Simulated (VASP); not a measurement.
Wanted: the native input for a VASP 6.6.1 run.

```yaml
Task: single point
Functional: PBEsol
Potentials_or_basis: VASP PAW PBE potentials, release 64 (Ti_sv, Sn_d, O)
Cutoff: 520 eV
k_mesh: 4 × 4 × 4
Occupations: gaussian, width 0.1 eV
Spin: no spin polarisation
Dipole_correction: no
Further_INCAR_settings: ALGO = Normal; EDIFF = 1e-07; NBANDS = 63
```

The structure of TiSn3O8 lies in POSCAR:

```
TiSn3O8
1.0
   -0.0026474831      4.7228524100     -3.1518616106
    0.0026474831     -4.7228524100     -3.1518616106
   -4.7228524100      0.0026474831      3.1518616106
Ti Sn O
1 3 8
Direct
    0.5000000000      0.5000000000      0.0000000000
    0.0000000000      0.0000000000      0.0000000000
    0.2512786950      0.7512786950      0.5000000000
    0.7487213050      0.2487213050      0.5000000000
    0.5000000000      0.2008301088      0.7008301088
    0.0000000000      0.6962590109      0.6962590109
    0.5479981848      0.7379060768      0.8100921081
    0.0721860313      0.2620939232      0.8100921081
    0.5000000000      0.7991698912      0.2991698912
    0.0000000000      0.3037409891      0.3037409891
    0.9278139687      0.7379060768      0.1899078919
    0.4520018152      0.2620939232      0.1899078919
```

One way to write it, as run:

INCAR

```
PREC = Accurate
ENCUT = 520
EDIFF = 1E-7
ISMEAR = 0
SIGMA = 0.1
LREAL = F
LASPH = T
NELM = 100
ALGO = Normal
ISIF = 2
LWAVE = F
LCHARG = F
GGA = PS
NBANDS = 63
```

KPOINTS

```
Automatic mesh
0
Gamma
  4 4 4
```

Potentials or basis: VASP PAW PBE potentials, release 64 (Ti_sv, Sn_d, O).

Launch:

```console
$ cat potpaw_PBE.64/Ti_sv/POTCAR potpaw_PBE.64/Sn_d/POTCAR potpaw_PBE.64/O/POTCAR > POTCAR
$ mpirun -np 1 vasp_std > vasp.out
```

Results of the run:

The pressure is 0.8 GPa and the largest force is 0.022 eV/Å. The band gap on the k mesh is 1.88 eV.

Caveat: the PAW data sets were made with another functional, which shifts forces and pressure a little; spin-orbit coupling is left out, which moves the levels of the heavy elements.

Run time: 3.8 min on 1 thread of Intel(R) Xeon(R) Processor (Emerald Rapids), with other jobs on the host, peak memory 0.34 GiB.
